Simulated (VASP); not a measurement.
Input of a VASP 6.6.1 run:

File POSCAR:

```
InGaP2
1.0
    8.0196890000      0.0000000000      0.0000000000
    0.0000000000      8.0196890000      0.0000000000
    0.0000000000      0.0000000000      5.7204630000
Ga P In
4 8 4
Direct
   -0.0059584605      0.0029420093      0.0046188569
    0.0041275915      0.4990546392      0.0012481507
    0.5006571951     -0.0000938939      0.0000732458
    0.4999969450      0.4983423921     -0.0023040093
    0.0011386975      0.2550100135      0.2226279586
    0.2500686747     -0.0034612315      0.7786240379
    0.0006134901      0.7524089775      0.2369149141
    0.2484017772      0.5031271163      0.7662077353
    0.5015339123      0.2491147724      0.2273295011
    0.7508206366      0.0007653663      0.7652833346
    0.4990797025      0.7514108091      0.2331522816
    0.7493537468      0.5022505237      0.7684183955
    0.2501083271      0.2485101355      0.4962213723
    0.2492372210      0.7507056695      0.5030550849
    0.7487896351      0.2497156685      0.5001184345
    0.7505811011      0.7505592798      0.4932471375
```

Contents of INCAR.step1:

```
PREC = Accurate ; ENCUT = 520
ISMEAR = -1 ; SIGMA = 0.02
LREAL = Auto ; LASPH = T
NELM = 100 ; NBANDS = 86
GGA = PE ; ALGO = Normal
EDIFF = 1E-4 ; LWAVE = T
LCHARG = F
```

Contents of INCAR.step2:

```
PREC = Accurate ; ENCUT = 520
EDIFF = 1E-6 ; ISMEAR = -1
SIGMA = 0.02 ; LREAL = Auto
LASPH = T ; NELM = 100
ALGO = Normal ; ISIF = 2
LWAVE = F ; LCHARG = F
METAGGA = R2SCAN ; LMIXTAU = T
NBANDS = 86 ; ISTART = 1
```

File KPOINTS:

```
regular mesh
0
Gamma
  2 2 2
```

Potentials or basis: VASP PAW PBE potentials, release 64 (Ga_d, P, In_d).

Launch:

```console
$ cat potpaw_PBE.64/Ga_d/POTCAR potpaw_PBE.64/P/POTCAR potpaw_PBE.64/In_d/POTCAR > POTCAR
$ cp INCAR.step1 INCAR
$ mpirun -np 1 vasp_std > vasp.out
$ cp INCAR.step2 INCAR
$ mpirun -np 1 vasp_std > vasp.out
```

(1) Estimate the band gap on the k mesh.

(2) Estimate the largest force.

(3) Estimate the pressure.

Answers

(1) 1.31 eV.

(2) 0.646 eV/Å.

(3) -0.2 GPa.

Caveat: the k points lie up to 0.55 Å⁻¹ apart; the atoms stand as in a frame of molecular dynamics; the PAW data sets were made with another functional, which shifts forces and pressure a little; spin-orbit coupling is left out, which moves the levels of the heavy elements.

Time and hardware: the r2SCAN single point behind this (16 atoms in its input) took 23 min of wall time on one MPI rank of virtual AMD Turin. The host was shared with other jobs.
